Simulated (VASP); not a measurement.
# ZrSi15C15 (a cell with a defect) in VASP: single point with PBE

Aim: the single point of ZrSi15C15 (a cell with a defect) with PBE.

Everything below comes from runs of VASP 6.6.1. Logs are shortened: lines on timing, memory, paths and dates and some standing lists are left out, and cuts for length are marked.

## (1) The cell of the first run

The cell holds a defect, 31 atoms: a = 6.188 Å, b = 6.188 Å, c = 10.129 Å, α = 90.00°, β = 90.00°, γ = 120.00°.

## (2) Single point, PBE

Input file INCAR:

```
  PREC = Accurate
  ENCUT = 520
  EDIFF = 1E-6
  ISMEAR = -1
  SIGMA = 0.01
  LREAL = Auto
  LASPH = True
  NELM = 120
  ALGO = Normal
  ISIF = 2
  LWAVE = False
  LCHARG = True
  GGA = PE
  LELF = True
  LVHAR = True
  NELECT = 130.0
  NBANDS = 87
  GGA_COMPAT = False
```

Input file KPOINTS:

```
Automatic mesh
0
Gamma
  1 1 1
  0.25 0.25 0.25
```

Input file POSCAR:

```
ZrSi15C15
1.0
    6.1879230300      0.0000000600      0.0000000000
   -3.0939615600      5.3588985100      0.0000000000
    0.0000000000      0.0000000000     10.1287833600
Si Zr C
15 1 15
Direct
    0.3354821614      0.1681018922      0.9388894660
   -0.0004005832     -0.0022213520      0.6918917851
    0.0012534600      0.0047907233      0.1839168569
    0.3344310600      0.6674474191      0.9387568736
    0.1637574872      0.8323522048      0.4352536572
   -0.0002393864      0.4973729200      0.6912734483
    0.0013427512      0.5075334035      0.1852286630
    0.8344476647      0.1669225398      0.9379371305
    0.6852724676      0.3331826411      0.4334102966
    0.5048281746      0.0001770830      0.6888164898
    0.4956744858      0.0039843953      0.1859236132
    0.8368106284      0.6690447567      0.9393759015
    0.6849399735      0.8610862755      0.4323501495
    0.5102174313      0.5028902795      0.7040759730
    0.5015626142      0.5066384379      0.1822053977
    0.2199560250      0.3536950706      0.4469421291
    0.3371146969      0.1642395313      0.7472534194
    0.1674641224      0.3412928956      0.2406134985
    0.0016312369      0.0022543812     -0.0013028218
    0.3353123410      0.6646882700      0.7475636245
    0.1642661182      0.8390489168      0.2497162700
   -0.0051250362      0.5108187802      0.5060725279
   -0.0003970482      0.5011264899     -0.0013388577
    0.8358352450      0.1645576882      0.7504611097
    0.6656576957      0.3412772152      0.2493854306
    0.4949993103     -0.0000020582      0.5016336928
    0.5007193047      0.0014933983     -0.0003617414
    0.8407814515      0.6673117513      0.7519480602
    0.6646989194      0.8387550075      0.2476717006
    0.9922084442      0.9776477257      0.5080089895
    0.5029242707      0.5033196588     -0.0023319681
```

Potentials or basis: VASP PAW PBE potentials, release 64 (Si, Zr_sv, C).

Run with:

```
> cat potpaw_PBE.64/Si/POTCAR potpaw_PBE.64/Zr_sv/POTCAR potpaw_PBE.64/C/POTCAR > POTCAR
> mpirun -np 1 vasp_std > vasp.out
```

OUTCAR:

```text
PREC = Accurate
   ENCUT = 520
   EDIFF = 1E-6
   ISMEAR = -1
   LREAL = Auto
   LASPH = True
   NELM = 120
   ISIF = 2
   GGA = PE
   NELECT = 130.0

 ion  position               nearest neighbor table
   1  0.335  0.168  0.939-  27 1.88  19 1.89  31 1.89  17 1.94  14 2.98  11 3.05  15 3.06   3 3.06
                             2 3.08  12 3.09   8 3.09   4 3.09   4 3.09   8 3.10  12 3.10  10 3.11
   2  1.000  0.998  0.692-  30 1.87  24 1.87  28 1.87  17 1.89  14 3.05  12 3.06  10 3.07   8 3.07
                             1 3.08   6 3.09   6 3.10  10 3.12  13 3.13  16 3.14   5 3.14  14 3.15
   3  0.001  0.005  0.184-  19 1.88  21 1.88  18 1.89  29 1.92  13 3.04   8 3.05   1 3.06  12 3.06
                            11 3.06   7 3.08  15 3.09  15 3.10   7 3.11   5 3.12  11 3.13  16 3.27
   4  0.334  0.667  0.939-  31 1.88  27 1.89  23 1.89  20 1.94  14 3.00  15 3.03   7 3.07   6 3.08
                            12 3.08  11 3.09   8 3.09   1 3.09   1 3.09   8 3.10  10 3.10  12 3.10
   5  0.164  0.832  0.435-  30 1.85  22 1.87  21 1.88  26 1.90   9 3.03  13 3.06  16 3.07   7 3.07
                            11 3.09   3 3.12  13 3.14   2 3.14  16 3.15
   6  1.000  0.497  0.691-  28 1.87  22 1.88  24 1.88  20 1.89  14 3.05   8 3.06  10 3.07   4 3.08
                            12 3.09   2 3.09   2 3.10   9 3.11  10 3.12  14 3.14  16 3.16
   7  0.001  0.508  0.185-  18 1.87  23 1.89  21 1.89  25 1.91   9 3.03  12 3.04  11 3.07   4 3.07
                             5 3.07   3 3.08  15 3.09  15 3.10   8 3.10   3 3.11  11 3.12  16 3.32
   8  0.834  0.167  0.938-  19 1.88  23 1.89  27 1.89  24 1.90   3 3.05   6 3.06   2 3.07  10 3.08
                            12 3.09   1 3.09   4 3.09   4 3.10   1 3.10   7 3.10  11 3.10  12 3.10
   9  0.685  0.333  0.433-  22 1.82  25 1.87  26 1.92  13 2.92  16 2.95   5 3.03   7 3.03  11 3.07
                             6 3.11  10 3.14  16 3.25
  10  0.505  0.000  0.689-  17 1.87  24 1.88  20 1.89  26 1.90   2 3.07   6 3.07   8 3.08   4 3.10
                            14 3.10  14 3.10   1 3.11  13 3.11   6 3.12   2 3.12   9 3.14
  11  0.496  0.004  0.186-  27 1.89  21 1.89  29 1.90  25 1.92   1 3.05   3 3.06   7 3.07  13 3.07
                             9 3.07   4 3.09   5 3.09  15 3.09  15 3.10   8 3.10   7 3.12   3 3.13
  12  0.837  0.669  0.939-  23 1.87  19 1.88  31 1.88  28 1.90  14 2.96   7 3.04  15 3.05   3 3.06
                             2 3.06   4 3.08   1 3.09   6 3.09   8 3.09   8 3.10   1 3.10   4 3.10
  13  0.685  0.861  0.432-  30 1.83  29 1.88  26 1.90   9 2.92  16 3.02   3 3.04   5 3.06  11 3.07
                            10 3.11   2 3.13   5 3.14  16 3.19
  14  0.510  0.503  0.704-  28 1.84  20 1.86  17 1.87  12 2.96   1 2.98   4 3.00  16 3.03   2 3.05
                             6 3.05  10 3.10  10 3.10   6 3.14   2 3.15
  15  0.502  0.507  0.182-  31 1.87  18 1.89  25 1.89  29 1.90   4 3.03  12 3.05   1 3.06  16 3.08
                             3 3.09   7 3.09  11 3.09  11 3.10   7 3.10   3 3.10
  16  0.220  0.354  0.447-  18 2.11  30 2.12  22 2.14   9 2.95  13 3.02  14 3.03   5 3.07  15 3.08
                             2 3.14   5 3.15   6 3.16  13 3.19   9 3.25   3 3.27   7 3.32
  17  0.337  0.164  0.747-  14 1.87  10 1.87   2 1.89   1 1.94
  18  0.167  0.341  0.241-   7 1.87  15 1.89   3 1.89  16 2.11
  19  0.002  0.002  0.999-   3 1.88   8 1.88  12 1.88   1 1.89
  20  0.335  0.665  0.748-  14 1.86   6 1.89  10 1.89   4 1.94
  21  0.164  0.839  0.250-   5 1.88   3 1.88  11 1.89   7 1.89
  22  0.995  0.511  0.506-   9 1.82   5 1.87   6 1.88  16 2.14
  23  1.000  0.501  0.999-  12 1.87   7 1.89   8 1.89   4 1.89
  24  0.836  0.165  0.750-   2 1.87  10 1.88   6 1.88   8 1.90
  25  0.666  0.341  0.249-   9 1.87  15 1.89   7 1.91  11 1.92
  26  0.495  1.000  0.502-  10 1.90   5 1.90  13 1.90   9 1.92
  27  0.501  0.001  1.000-   1 1.88  11 1.89   4 1.89   8 1.89
  28  0.841  0.667  0.752-  14 1.84   6 1.87   2 1.87  12 1.90
  29  0.665  0.839  0.248-  13 1.88  11 1.90  15 1.90   3 1.92
  30  0.992  0.978  0.508-  13 1.83   5 1.85   2 1.87  16 2.12
  31  0.503  0.503  0.998-  15 1.87   4 1.88  12 1.88   1 1.89

  LATTYP: Found a hexagonal cell.
 ALAT       =     6.1879230300
 C/A-ratio  =     1.6368631786

  Lattice vectors:

 A1 = (   6.1879230300,   0.0000000600,   0.0000000000)
 A2 = (  -3.0939615600,   5.3588985100,   0.0000000000)
 A3 = (   0.0000000000,   0.0000000000,  10.1287833600)

Analysis of symmetry for initial positions (statically):
=====================================================================
 Subroutine PRICEL returns:
 Original cell was already a primitive cell.

 Routine SETGRP: Setting up the symmetry group for a
 hexagonal supercell.

 Subroutine GETGRP returns: Found  1 space group operations
 (whereof  1 operations were pure point group operations)
 out of a pool of 24 trial point group operations.

The static configuration has the point symmetry C_1 .

Analysis of symmetry for dynamics (positions and initial velocities):
=====================================================================
 Subroutine PRICEL returns:
 Original cell was already a primitive cell.

 Routine SETGRP: Setting up the symmetry group for a
 hexagonal supercell.

 Subroutine GETGRP returns: Found  1 space group operations
 (whereof  1 operations were pure point group operations)
 out of a pool of 24 trial point group operations.

The dynamic configuration has the point symmetry C_1 .

 Subroutine INISYM returns: Found  1 space group operations
 (whereof  1 operations are pure point group operations),
[... 84 lines left out ...]

 KPOINTS: Automatic mesh

Automatic generation of k-mesh.
 Grid dimensions read from file:
 generate k-points for:    1    1    1

 Generating k-lattice:

  Cartesian coordinates                     Fractional coordinates (reciprocal lattice)
     0.161605112  0.093302757  0.000000000     1.000000000  0.000000000  0.000000000
    -0.000000002  0.186605511  0.000000000     0.000000000  1.000000000  0.000000000
     0.000000000  0.000000000  0.098728541     0.000000000  0.000000000  1.000000000

  Length of vectors
     0.186605511  0.186605511  0.098728541

  Shift w.r.t. Gamma in fractional coordinates (k-lattice)
     0.250000000  0.250000000  0.250000000

 Subroutine IBZKPT returns following result:
 ===========================================

 Found      6 irreducible k-points:

 Following reciprocal coordinates:
            Coordinates               Weight
  0.250000  0.250000  0.250000      2.000000
 -0.250000  0.500000  0.250000      2.000000
  0.500000  0.250000  0.250000      2.000000
 -0.250000 -0.250000  0.250000      2.000000
  0.250000  0.500000  0.250000      2.000000
  0.500000 -0.250000  0.250000      2.000000
   k-points           NKPTS =      6   k-points in BZ     NKDIM =      6   number of bands    NBANDS=     87
   number of dos      NEDOS =    301   number of ions     NIONS =     31
   total plane-waves  NPLWV = 184320
   dimension x,y,z NGX =    48 NGY =   48 NGZ =   80
   dimension x,y,z NGXF=    96 NGYF=   96 NGZF=  160
   ions per type =              15   1  15
   NGX,Y,Z   is equivalent  to a cutoff of  12.90, 12.90, 13.13 a.u.
   NGXF,Y,Z  is equivalent  to a cutoff of  25.79, 25.79, 26.26 a.u.
 SYSTEM =  unknown system
   PREC   = accura    normal or accurate (medium, high low for compatibility)
   ISTART =      0    job   : 0-new  1-cont  2-samecut
   ICHARG =      2    charge: 1-file 2-atom 10-const
   ISPIN  =      1    spin polarized calculation?
   LNONCOLLINEAR =      F non collinear calculations
   LSORBIT =      F    spin-orbit coupling
   LASPH  =      T    aspherical Exc in radial PAW
   ENCUT  =  520.0 eV  38.22 Ry    6.18 a.u.  11.51 11.51 18.83*2*pi/ulx,y,z
   NELM   =    120;   NELMIN=  2; NELMDL= -5     # of ELM steps
   EDIFF  = 0.1E-05   stopping-criterion for ELM
   LREAL  =      T    real-space projection
   EDIFFG = 0.1E-04   stopping-criterion for IOM
   NSW    =      0    number of steps for IOM
   IBRION =     -1    ionic relax: 0-MD 1-quasi-New 2-CG
   NFREE  =      0    steps in history (QN), initial steepest desc. (CG)
   ISIF   =      2    stress and relaxation
   ISYM   =      2    0-nonsym 1-usesym 2-fastsym
   POTIM  = 0.5000    time-step for ionic-motion
   TEBEG  =    0.0;   TEEND  =   0.0 temperature during run
   PSTRESS=    0.0 pullay stress
   NELECT =     130.0000    total number of electrons
   NUPDOWN=      -1.0000    fix difference up-down
   EMIN   =  10.00;   EMAX   =-10.00  energy-range for DOS
   EFERMI =   0.00;   METHOD = LEGACY
   ISMEAR =    -1;   SIGMA  =   0.01  broadening in eV -4-tet -1-fermi 0-gaus
   EFERMI_NEDOS =   21; number of points for ismear=-14 and -15
   IALGO  =     38    algorithm
   IMIX   =      4    mixing-type and parameters
     AMIX     =   0.40;   BMIX     =  1.00
     AMIX_MAG =   1.60;   BMIX_MAG =  1.00
  volume/ion in A,a.u.               =      10.83        73.12
  Fermi-wavevector in a.u.,A,eV,Ry     =   1.193063  2.254562 19.366523  1.423399
  Thomas-Fermi vector in A             =   2.329086
   LORBIT       =      0    0 simple, 1 ext, 2 COOP (PROOUT), +10 PAW based schemes
   GGA     = PE    functional components
   LHFCALC =     F    Hartree Fock is set to
   AEXX    =    0.0000 exact exchange contribution
   IVDW    =     0    specifies the selected vdW correction
   LEPSILON=     F    determine dielectric tensor
   LRPA    =     F    only Hartree local field effects (RPA)
 non-spin polarized calculation
  energy-cutoff  :      520.00
  volume of cell :      335.88
 maximum number of plane-waves:      9024
 NGX is ok and might be reduce to    48
   NGX = 23   NGY = 23   NGZ = 37

 number of electron     130.0000001 magnetization

 Free energy of the ion-electron system (eV)
  ---------------------------------------------------
  ext. energy  EPLUGINS =         0.00000000
  ---------------------------------------------------
  free energy    TOTEN  =      -254.05364574 eV

  energy without entropy =     -254.05364574  energy(sigma->0) =     -254.05364574

 E-fermi :   8.1142     XC(G=0): -11.2420

 val. band max:        7.7906223180   @ k =  -0.2500   0.5000   0.2500
 cond. band min:       8.5692302586   @ k =  -0.2500   0.5000   0.2500
 fundamental gap:      0.7786079406
 Fermi energy:         8.1142175138

 k-point     1 :       0.2500    0.2500    0.2500
  band No.  band energies     occupation
      1     -40.3361      2.00000
      2     -18.6061      2.00000
      3     -18.5425      2.00000
      4     -18.3988      2.00000
      5      -6.2708      2.00000
      6      -5.7130      2.00000
[... 469 lines left out ...]
     76      12.9138      0.00000
     77      13.2293      0.00000
 [bands above 77 left out]

------------------------ aborting loop because EDIFF is reached ----------------------------------------

  FORCE on cell =-STRESS in cart. coord.  units (eV):
  Direction    XX          YY          ZZ          XY          YZ          ZX
  --------------------------------------------------------------------------------------
  -------------------------------------------------------------------------------------
  Total      -19.1798886    -20.4591718    -11.7687767     -0.7293629     -0.6235432      1.2005227
  in kB      -91.4911196    -97.5935041    -56.1389368     -3.4791771     -2.9744004      5.7266845
  external PRESSURE =     -81.7411869 kB  Pullay stress =       0.0000000 kB

 VOLUME and BASIS-vectors are now :
 -----------------------------------------------------------------------------
  energy-cutoff  :      520.00
  volume of cell :      335.88
      direct lattice vectors                 reciprocal lattice vectors
     6.187923030  0.000000060  0.000000000     0.161605112  0.093302757  0.000000000
    -3.093961560  5.358898510  0.000000000    -0.000000002  0.186605511  0.000000000
     0.000000000  0.000000000 10.128783360     0.000000000  0.000000000  0.098728541

 POSITION                                       TOTAL-FORCE (eV/Angst)
 -----------------------------------------------------------------------------------
      1.55584      0.90084      9.50981        -0.075455      0.058315     -0.082509
      3.09836      5.34699      7.00802         0.103414     -0.023458      0.107598
     -0.00707      0.02567      1.86285        -0.077531      0.054415      0.083162
      0.00438      3.57678      9.50847        -0.131065      0.019992      0.019127
     -1.56195      4.46049      4.40859         0.289743     -0.136077     -0.095418
      4.64759      2.66537      7.00176         0.069504     -0.111188     -0.059860
[... 23 lines left out ...]
      3.11490      5.23912      5.14551        -0.698274     -0.194477     -0.074825
      1.55481      2.69724     10.10516         0.070603     -0.080966      0.029269
 -----------------------------------------------------------------------------------
    total drift:                                0.008583     -0.047917      0.010888

  FREE ENERGIE OF THE ION-ELECTRON SYSTEM (eV)
  ---------------------------------------------------
  free  energy   TOTEN  =      -254.0536457427 eV

  energy  without entropy=     -254.0536457427  energy(sigma->0) =     -254.05364574
```

It took 7.6 min on 1 thread of Intel Xeon 8481C, shared host; peak memory 0.48 GiB.

What came out:

```yaml
Free_energy: -254.0536 eV
Largest_force: 0.854 eV/Å
```

Forces in eV/Å, atoms in the order of the input:
```
Si  -0.075  0.058 -0.083
Si   0.103 -0.023  0.108
Si  -0.078  0.054  0.083
Si  -0.131  0.020  0.019
Si   0.290 -0.136 -0.095
Si   0.070 -0.111 -0.060
Si  -0.082  0.054 -0.183
Si  -0.115  0.110 -0.020
Si   0.074 -0.054  0.230
Si   0.092 -0.075 -0.098
Si  -0.039  0.035  0.036
Si  -0.047  0.019 -0.011
Si   0.112 -0.005  0.041
Si   0.177 -0.070 -0.194
Si  -0.028  0.043 -0.001
Zr   0.416  0.740 -0.089
C   -0.248  0.079  0.105
C    0.068 -0.297  0.015
C    0.022 -0.077 -0.023
C   -0.109  0.280 -0.058
C    0.149 -0.080 -0.018
C   -0.208 -0.227  0.115
C    0.122 -0.011  0.120
C   -0.183  0.110  0.018
C    0.033 -0.212 -0.057
C    0.155  0.068 -0.056
C    0.063 -0.006 -0.009
C   -0.173  0.062  0.043
C    0.199 -0.073  0.169
C   -0.698 -0.194 -0.075
C    0.071 -0.081  0.029
```

Levels at points of the mesh, in eV from the Fermi level:
```
           k point  band 63  band 64  band 65  band 66  band 67  band 68
(0.25, 0.25, 0.25)    -1.01    -0.82    -0.53     1.51     1.60     2.28
```

Caveat: the k points lie up to 0.59 Å⁻¹ apart; the cell carries a net charge on a neutralising background, which shifts energy and pressure; the cell is charged against a uniform background, so pressure and absolute levels hang on convention.
